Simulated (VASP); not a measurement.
# Sn2PdSe5 (P4/mmm) in VASP: further runs

Sn2PdSe5 is run at these levels: PBE; tasks: single point.

Program: VASP 6.6.1. These are calculated values, not measurements. Logs are shortened: lines on timing, memory, paths and dates and some standing lists are left out, and cuts for length are marked.

## (1) The cell of the first run

It takes space group P4/mmm (No. 123, tetragonal). The conventional cell has a = 5.040 Å, b = 5.040 Å, c = 6.895 Å, α = 90.00°, β = 90.00°, γ = 90.00°. Sn (site symmetry 4/mmm) has 12 Se at 3.10 to 3.56 Å and 2 Pd at 3.45 Å within 4.1 Å. Sn (site symmetry 4/mmm) has 10 Se at 3.01 to 3.45 Å and 4 Pd at 3.56 Å within 4.0 Å. Pd (site symmetry 4/mmm) has 8 Se at 3.01 Å and 6 Sn at 3.45 to 3.56 Å within 4.0 Å. Within 4.0 Å of Se (site symmetry 2mm) lie 4 Sn at 3.01 to 3.10 Å and 2 Pd at 3.01 Å and 8 Se at 3.10 to 3.61 Å. Within 4.1 Å of Se (site symmetry 4/mmm) lie 8 Se at 3.10 Å and 6 Sn at 3.45 to 3.56 Å.

The cell was generated, and may not be a known phase.

## (2) Single point, PBE

Input file INCAR:

```
  PREC = Accurate
  ENCUT = 500
  EDIFF = 1E-6
  ISMEAR = 0
  SIGMA = 0.15
  LREAL = False
  LASPH = True
  NELM = 120
  ALGO = Normal
  ISIF = 2
  LWAVE = False
  LCHARG = False
  GGA = PE
  NBANDS = 44
  GGA_COMPAT = False
```

Input file KPOINTS:

```
regular mesh
0
Gamma
  3 3 2
```

Input file POSCAR:

```
Sn2PdSe5
1.0
    5.0401233773      0.0000000000      0.0000000000
    0.0000000000      5.0401233773      0.0000000000
    0.0000000000      0.0000000000      6.8954416552
Sn Pd Se
2 1 5
Direct
    0.5000000000      0.5000000000      0.0000000000
    0.0000000000      0.0000000000      0.5000000000
    0.5000000000      0.5000000000      0.5000000000
    0.5000000000      0.0000000000      0.2614126924
    0.0000000000      0.5000000000      0.2614126924
    0.5000000000      0.0000000000      0.7385873076
    0.0000000000      0.5000000000      0.7385873076
    0.0000000000      0.0000000000      0.0000000000
```

Potentials or basis: VASP PAW PBE potentials, release 64 (Sn_d, Pd, Se).

Started as:

```
cat potpaw_PBE.64/Sn_d/POTCAR potpaw_PBE.64/Pd/POTCAR potpaw_PBE.64/Se/POTCAR > POTCAR
mpirun -np 1 vasp_std > vasp.out
```

OUTCAR:

```text
PREC = Accurate
   ENCUT = 500
   EDIFF = 1E-6
   ISMEAR = 0
   LREAL = False
   LASPH = True
   NELM = 120
   ISIF = 2
   GGA = PE

 ion  position               nearest neighbor table
   1  0.500  0.500  0.000-   4 3.10   5 3.10   6 3.10   7 3.10   4 3.10   6 3.10   5 3.10   7 3.10
                             3 3.45   3 3.45
   2  0.000  0.000  0.500-   4 3.01   5 3.01   6 3.01   7 3.01   5 3.01   7 3.01   4 3.01   6 3.01
                             3 3.56   3 3.56   3 3.56   3 3.56
   3  0.500  0.500  0.500-   4 3.01   5 3.01   6 3.01   7 3.01   4 3.01   6 3.01   5 3.01   7 3.01
                             1 3.45   1 3.45   2 3.56   2 3.56   2 3.56   2 3.56
   4  0.500  0.000  0.261-   2 3.01   3 3.01   3 3.01   2 3.01   1 3.10   1 3.10
   5  0.000  0.500  0.261-   2 3.01   3 3.01   2 3.01   3 3.01   1 3.10   1 3.10
   6  0.500  0.000  0.739-   2 3.01   3 3.01   3 3.01   2 3.01   1 3.10   1 3.10
   7  0.000  0.500  0.739-   2 3.01   3 3.01   2 3.01   3 3.01   1 3.10   1 3.10
   8  0.000  0.000  0.000-

  LATTYP: Found a simple tetragonal cell.
 ALAT       =     5.0401233773
 C/A-ratio  =     1.3681096947

  Lattice vectors:

 A1 = (   5.0401233773,   0.0000000000,   0.0000000000)
 A2 = (   0.0000000000,   5.0401233773,   0.0000000000)
 A3 = (   0.0000000000,   0.0000000000,   6.8954416552)

Analysis of symmetry for initial positions (statically):
=====================================================================
 Subroutine PRICEL returns:
 Original cell was already a primitive cell.

 Routine SETGRP: Setting up the symmetry group for a
 simple tetragonal supercell.

 Subroutine GETGRP returns: Found 16 space group operations
 (whereof 16 operations were pure point group operations)
 out of a pool of 16 trial point group operations.

The static configuration has the point symmetry D_4h.

Analysis of symmetry for dynamics (positions and initial velocities):
=====================================================================
 Subroutine PRICEL returns:
 Original cell was already a primitive cell.

 Routine SETGRP: Setting up the symmetry group for a
 simple tetragonal supercell.

 Subroutine GETGRP returns: Found 16 space group operations
 (whereof 16 operations were pure point group operations)
 out of a pool of 16 trial point group operations.

The dynamic configuration has the point symmetry D_4h.

 Subroutine INISYM returns: Found 16 space group operations
 (whereof 16 operations are pure point group operations),
 and found     1 'primitive' translations

----------------------------------------------------------------------------------------

                                     Primitive cell

  volume of cell :     175.1638

  direct lattice vectors                    reciprocal lattice vectors
     5.040123377  0.000000000  0.000000000     0.198407841  0.000000000  0.000000000
     0.000000000  5.040123377  0.000000000     0.000000000  0.198407841  0.000000000
     0.000000000  0.000000000  6.895441655     0.000000000  0.000000000  0.145023343

  length of vectors
     5.040123377  5.040123377  6.895441655     0.198407841  0.198407841  0.145023343

  position of ions in fractional coordinates (direct lattice)
     0.500000000  0.500000000  0.000000000
     0.000000000  0.000000000  0.500000000
     0.500000000  0.500000000  0.500000000
     0.500000000  0.000000000  0.261412692
     0.000000000  0.500000000  0.261412692
     0.500000000  0.000000000  0.738587308
     0.000000000  0.500000000  0.738587308
     0.000000000  0.000000000  0.000000000

  ion indices of the primitive-cell ions
   primitive index   ion index
                 1           1
                 2           2
                 3           3
                 4           4
                 5           5
                 6           6
                 7           7
                 8           8

----------------------------------------------------------------------------------------

 KPOINTS: regular mesh

Automatic generation of k-mesh.
 Grid dimensions read from file:
 generate k-points for:    3    3    2

 Generating k-lattice:

  Cartesian coordinates                     Fractional coordinates (reciprocal lattice)
     0.066135947  0.000000000  0.000000000     0.333333333  0.000000000  0.000000000
     0.000000000  0.066135947  0.000000000     0.000000000  0.333333333  0.000000000
     0.000000000  0.000000000  0.072511671     0.000000000  0.000000000  0.500000000

  Length of vectors
     0.066135947  0.066135947  0.072511671

  Shift w.r.t. Gamma in fractional coordinates (k-lattice)
     0.000000000  0.000000000  0.000000000

 Subroutine IBZKPT returns following result:
 ===========================================

 Found      6 irreducible k-points:

 Following reciprocal coordinates:
            Coordinates               Weight
  0.000000  0.000000  0.000000      1.000000
  0.333333  0.000000  0.000000      4.000000
  0.333333  0.333333  0.000000      4.000000
  0.000000  0.000000  0.500000      1.000000
  0.333333  0.000000  0.500000      4.000000
  0.333333  0.333333  0.500000      4.000000
   k-points           NKPTS =      6   k-points in BZ     NKDIM =      6   number of bands    NBANDS=     44
   number of dos      NEDOS =    301   number of ions     NIONS =      8
   total plane-waves  NPLWV =  80000
   dimension x,y,z NGX =    40 NGY =   40 NGZ =   50
   dimension x,y,z NGXF=    80 NGYF=   80 NGZF=  100
   ions per type =               2   1   5
   NGX,Y,Z   is equivalent  to a cutoff of  13.19, 13.19, 12.05 a.u.
   NGXF,Y,Z  is equivalent  to a cutoff of  26.39, 26.39, 24.11 a.u.
 SYSTEM =  unknown system
   PREC   = accura    normal or accurate (medium, high low for compatibility)
   ISTART =      0    job   : 0-new  1-cont  2-samecut
   ICHARG =      2    charge: 1-file 2-atom 10-const
   ISPIN  =      1    spin polarized calculation?
   LNONCOLLINEAR =      F non collinear calculations
   LSORBIT =      F    spin-orbit coupling
   LASPH  =      T    aspherical Exc in radial PAW
   ENCUT  =  500.0 eV  36.75 Ry    6.06 a.u.   9.19  9.19 12.57*2*pi/ulx,y,z
   NELM   =    120;   NELMIN=  2; NELMDL= -5     # of ELM steps
   EDIFF  = 0.1E-05   stopping-criterion for ELM
   LREAL  =      F    real-space projection
   EDIFFG = 0.1E-04   stopping-criterion for IOM
   NSW    =      0    number of steps for IOM
   IBRION =     -1    ionic relax: 0-MD 1-quasi-New 2-CG
   NFREE  =      0    steps in history (QN), initial steepest desc. (CG)
   ISIF   =      2    stress and relaxation
   ISYM   =      2    0-nonsym 1-usesym 2-fastsym
   POTIM  = 0.5000    time-step for ionic-motion
   TEBEG  =    0.0;   TEEND  =   0.0 temperature during run
   PSTRESS=    0.0 pullay stress
   NELECT =      68.0000    total number of electrons
   NUPDOWN=      -1.0000    fix difference up-down
   EMIN   =  10.00;   EMAX   =-10.00  energy-range for DOS
   EFERMI =   0.00;   METHOD = LEGACY
   ISMEAR =     0;   SIGMA  =   0.15  broadening in eV -4-tet -1-fermi 0-gaus
   EFERMI_NEDOS =   21; number of points for ismear=-14 and -15
   IALGO  =     38    algorithm
   IMIX   =      4    mixing-type and parameters
     AMIX     =   0.40;   BMIX     =  1.00
     AMIX_MAG =   1.60;   BMIX_MAG =  1.00
  volume/ion in A,a.u.               =      21.90       147.76
  Fermi-wavevector in a.u.,A,eV,Ry     =   1.194253  2.256811 19.405175  1.426240
  Thomas-Fermi vector in A             =   2.330248
   LORBIT       =      0    0 simple, 1 ext, 2 COOP (PROOUT), +10 PAW based schemes
   GGA     = PE    functional components
   LHFCALC =     F    Hartree Fock is set to
   AEXX    =    0.0000 exact exchange contribution
   IVDW    =     0    specifies the selected vdW correction
   LEPSILON=     F    determine dielectric tensor
   LRPA    =     F    only Hartree local field effects (RPA)
 non-spin polarized calculation
 Gauss-broadening in eV      SIGMA  =   0.15
  energy-cutoff  :      500.00
  volume of cell :      175.16
 maximum number of plane-waves:      4478
 NGX is ok and might be reduce to    40
   NGX = 19   NGY = 19   NGZ = 25

 number of electron      68.0000003 magnetization

 Free energy of the ion-electron system (eV)
  ---------------------------------------------------
  ext. energy  EPLUGINS =         0.00000000
  ---------------------------------------------------
  free energy    TOTEN  =       -29.16555066 eV

  energy without entropy =      -29.09794584  energy(sigma->0) =      -29.13174825

 E-fermi :   6.3191     XC(G=0): -10.5897

 val. band max:        6.2679570962   @ k =   0.3333   0.0000   0.0000
 cond. band min:       6.3764704670   @ k =   0.3333   0.3333   0.5000
 fundamental gap:      0.1085133708
 Fermi energy:         6.3190580817

 k-point     1 :       0.0000    0.0000    0.0000
  band No.  band energies     occupation
      1     -15.3135      2.00000
      2     -15.3052      2.00000
      3     -15.3047      2.00000
      4     -15.3047      2.00000
      5     -15.2995      2.00000
      6     -15.0955      2.00000
[... 36 lines left out ...]
     43      11.0589      0.00000
     44      11.0621      0.00000

 k-point     2 :       0.3333    0.0000    0.0000
  band No.  band energies     occupation
      1     -15.3108      2.00000
      2     -15.3072      2.00000
      3     -15.3059      2.00000
      4     -15.3046      2.00000
      5     -15.2987      2.00000
      6     -15.0957      2.00000
[... 36 lines left out ...]
     43      10.7630      0.00000
     44      10.9773      0.00000

 k-point     3 :       0.3333    0.3333    0.0000
  band No.  band energies     occupation
      1     -15.3079      2.00000
      2     -15.3072      2.00000
      3     -15.3072      2.00000
      4     -15.3069      2.00000
      5     -15.2982      2.00000
      6     -15.0955      2.00000
[... 36 lines left out ...]
     43      10.2886      0.00000
     44      11.6045      0.00000

 k-point     4 :       0.0000    0.0000    0.5000
  band No.  band energies     occupation
      1     -15.3134      2.00000
      2     -15.3053      2.00000
      3     -15.3046      2.00000
      4     -15.3046      2.00000
      5     -15.2991      2.00000
      6     -15.0956      2.00000
[... 36 lines left out ...]
     43      10.2642      0.00000
     44      11.2698      0.00000

 k-point     5 :       0.3333    0.0000    0.5000
  band No.  band energies     occupation
      1     -15.3108      2.00000
      2     -15.3073      2.00000
      3     -15.3059      2.00000
      4     -15.3045      2.00000
      5     -15.2984      2.00000
      6     -15.0957      2.00000
[... 36 lines left out ...]
     43      10.2595      0.00000
     44      11.0260      0.00000

 k-point     6 :       0.3333    0.3333    0.5000
  band No.  band energies     occupation
      1     -15.3079      2.00000
      2     -15.3072      2.00000
      3     -15.3071      2.00000
      4     -15.3069      2.00000
      5     -15.2979      2.00000
      6     -15.0957      2.00000
[... 36 lines left out ...]
     43      10.3957      0.00000
     44      10.5499      0.00000

------------------------ aborting loop because EDIFF is reached ----------------------------------------

  FORCE on cell =-STRESS in cart. coord.  units (eV):
  Direction    XX          YY          ZZ          XY          YZ          ZX
  --------------------------------------------------------------------------------------
  -------------------------------------------------------------------------------------
  Total       -0.1953914     -0.1953914     -0.8353147      0.0000000      0.0000000      0.0000000
  in kB       -1.7871938     -1.7871938     -7.6404031      0.0000000      0.0000000      0.0000000
  external PRESSURE =      -3.7382636 kB  Pullay stress =       0.0000000 kB

 VOLUME and BASIS-vectors are now :
 -----------------------------------------------------------------------------
  energy-cutoff  :      500.00
  volume of cell :      175.16
      direct lattice vectors                 reciprocal lattice vectors
     5.040123377  0.000000000  0.000000000     0.198407841  0.000000000  0.000000000
     0.000000000  5.040123377  0.000000000     0.000000000  0.198407841  0.000000000
     0.000000000  0.000000000  6.895441655     0.000000000  0.000000000  0.145023343

 POSITION                                       TOTAL-FORCE (eV/Angst)
 -----------------------------------------------------------------------------------
      2.52006      2.52006      0.00000         0.000000     -0.000000      0.000000
      0.00000      0.00000      3.44772         0.000000     -0.000000      0.000000
      2.52006      2.52006      3.44772         0.000000     -0.000000      0.000000
      2.52006      0.00000      1.80256        -0.000000     -0.000000      0.041677
      0.00000      2.52006      1.80256         0.000000      0.000000      0.041677
      2.52006      0.00000      5.09289        -0.000000     -0.000000     -0.041677
      0.00000      2.52006      5.09289         0.000000     -0.000000     -0.041677
      0.00000      0.00000      0.00000         0.000000     -0.000000      0.000000
 -----------------------------------------------------------------------------------
    total drift:                               -0.000000      0.000000     -0.000000

  FREE ENERGIE OF THE ION-ELECTRON SYSTEM (eV)
  ---------------------------------------------------
  free  energy   TOTEN  =       -29.1655506556 eV

  energy  without entropy=      -29.0979458372  energy(sigma->0) =      -29.13174825
```

Run time: 98 s. Hardware: 1 thread of Intel Xeon (Emerald Rapids), shared host; peak memory 0.28 GiB.

Results:

| Quantity | Value |
| --- | --- |
| Free energy | -29.1656 eV |
| Pressure | -0.4 GPa |
| Largest force | 0.042 eV/Å |
| Band gap on the k mesh | zero (bands 34 and 35 overlap by 0.48 eV) |

Forces on the atoms (eV/Å):
```
Sn   0.000  0.000  0.000
Sn   0.000  0.000  0.000
Pd   0.000  0.000  0.000
Se   0.000  0.000  0.042
Se   0.000  0.000  0.042
Se   0.000  0.000 -0.042
Se   0.000  0.000 -0.042
Se   0.000  0.000  0.000
```

Caveat: the k points lie up to 0.46 Å⁻¹ apart; spin-orbit coupling is left out, which moves the levels of the heavy elements.

## (3) Single point, PBE

This run uses another cell than the first one, of 35.10 Å³/atom.

Input file INCAR:

```
PREC     = Accurate       # precision mode
ENCUT    = 500            # plane-wave cutoff, eV
EDIFF    = 1E-6           # SCF threshold, eV
ISMEAR   = 0              # smearing method
SIGMA    = 0.15           # smearing width, eV
LREAL    = False          # projectors in reciprocal space
LASPH    = True           # aspherical terms in the spheres
NELM     = 120            # most SCF steps
ALGO     = Normal         # electronic algorithm
ISIF     = 2              # what is computed and relaxed
LWAVE    = False          # write WAVECAR
LCHARG   = False          # write CHGCAR
GGA      = PE             # functional
NBANDS   = 44             # bands
GGA_COMPAT= False
```

Input file KPOINTS:

```
Automatic mesh
0
Gamma
  3 3 1
```

Input file POSCAR:

```
Sn2PdSe5
1.0
    5.1018053838      0.0000000000      0.0000000000
    0.0000000000      5.1018053838      0.0000000000
    0.0000000000      0.0000000000     10.7872208551
Sn Pd Se
2 1 5
Direct
    0.5000000000      0.5000000000      0.2359170436
    0.5000000000      0.5000000000      0.7640829564
    0.5000000000      0.5000000000      0.0000000000
    0.0000000000      0.5000000000      0.0000000000
    0.5000000000      0.0000000000      0.0000000000
    0.0000000000      0.5000000000      0.5000000000
    0.5000000000      0.0000000000      0.5000000000
    0.5000000000      0.5000000000      0.5000000000
```

Potentials or basis: VASP PAW PBE potentials, release 64 (Sn_d, Pd, Se).

Started as:

```
cat potpaw_PBE.64/Sn_d/POTCAR potpaw_PBE.64/Pd/POTCAR potpaw_PBE.64/Se/POTCAR > POTCAR
mpirun -np 1 vasp_std > vasp.out
```

OUTCAR:

```text
PREC = Accurate
   ENCUT = 500
   EDIFF = 1E-6
   ISMEAR = 0
   LREAL = False
   LASPH = True
   NELM = 120
   ISIF = 2
   GGA = PE

 ion  position               nearest neighbor table
   1  0.500  0.500  0.236-   3 2.54   8 2.85
   2  0.500  0.500  0.764-   3 2.54   8 2.85
   3  0.500  0.500  0.000-   1 2.54   2 2.54   4 2.55   5 2.55   5 2.55   4 2.55
   4  0.000  0.500  0.000-   3 2.55   3 2.55
[... 333 lines left out ...]
  -------------------------------------------------------------------------------------
  Total        0.7577862      0.7577862      0.2581964      0.0000000      0.0000000      0.0000000
  in kB        4.3241419      4.3241419      1.4733417      0.0000000      0.0000000      0.0000000
  external PRESSURE =       3.3738752 kB  Pullay stress =       0.0000000 kB

 VOLUME and BASIS-vectors are now :
 -----------------------------------------------------------------------------
  energy-cutoff  :      500.00
  volume of cell :      280.77
      direct lattice vectors                 reciprocal lattice vectors
     5.101805384  0.000000000  0.000000000     0.196009045  0.000000000  0.000000000
     0.000000000  5.101805384  0.000000000     0.000000000  0.196009045  0.000000000
     0.000000000  0.000000000 10.787220855     0.000000000  0.000000000  0.092702283

 POSITION                                       TOTAL-FORCE (eV/Angst)
 -----------------------------------------------------------------------------------
      2.55090      2.55090      2.54489        -0.000000     -0.000000      0.028036
      2.55090      2.55090      8.24233         0.000000      0.000000     -0.028036
      2.55090      2.55090      0.00000         0.000000     -0.000000      0.000000
      0.00000      2.55090      0.00000         0.000000     -0.000000      0.000000
      2.55090      0.00000      0.00000         0.000000     -0.000000      0.000000
      0.00000      2.55090      5.39361         0.000000     -0.000000      0.000000
      2.55090      0.00000      5.39361         0.000000     -0.000000      0.000000
      2.55090      2.55090      5.39361         0.000000     -0.000000      0.000000
 -----------------------------------------------------------------------------------
    total drift:                               -0.000000     -0.000000     -0.000000

  FREE ENERGIE OF THE ION-ELECTRON SYSTEM (eV)
  ---------------------------------------------------
  free  energy   TOTEN  =       -27.6606093029 eV

  energy  without entropy=      -27.5641891340  energy(sigma->0) =      -27.61239922
```

stdout:

```text
POSCAR found type information on POSCAR SnPdSe
 POSCAR found :  3 types and       8 ions
 scaLAPACK will be used
 LDA part: xc-table for (Slater+PW92), standard interpolation
 POSCAR, INCAR and KPOINTS ok, starting setup
 FFT: planning ... GRIDC
 FFT: planning ... GRID_SOFT
 FFT: planning ... GRID
 WAVECAR not read
 entering main loop
```

Wall time 85 s (1 thread of Intel Xeon 8481C, shared host); peak memory 0.36 GiB.

What came out:

```
Free energy            : -27.6606 eV
Pressure               : 0.3 GPa
Largest force          : 0.028 eV/Å
Band gap on the k mesh : zero (bands 34 and 35 overlap by 0.15 eV)
```

Forces on the atoms (eV/Å):
```
Sn   0.000  0.000  0.028
Sn   0.000  0.000 -0.028
Pd   0.000  0.000  0.000
Se   0.000  0.000  0.000
Se   0.000  0.000  0.000
Se   0.000  0.000  0.000
Se   0.000  0.000  0.000
Se   0.000  0.000  0.000
```

Caveat: the k points lie up to 0.58 Å⁻¹ apart; spin-orbit coupling is left out, which moves the levels of the heavy elements.

The gap in the log of VASP goes by the Fermi energy; the results here count the filled bands.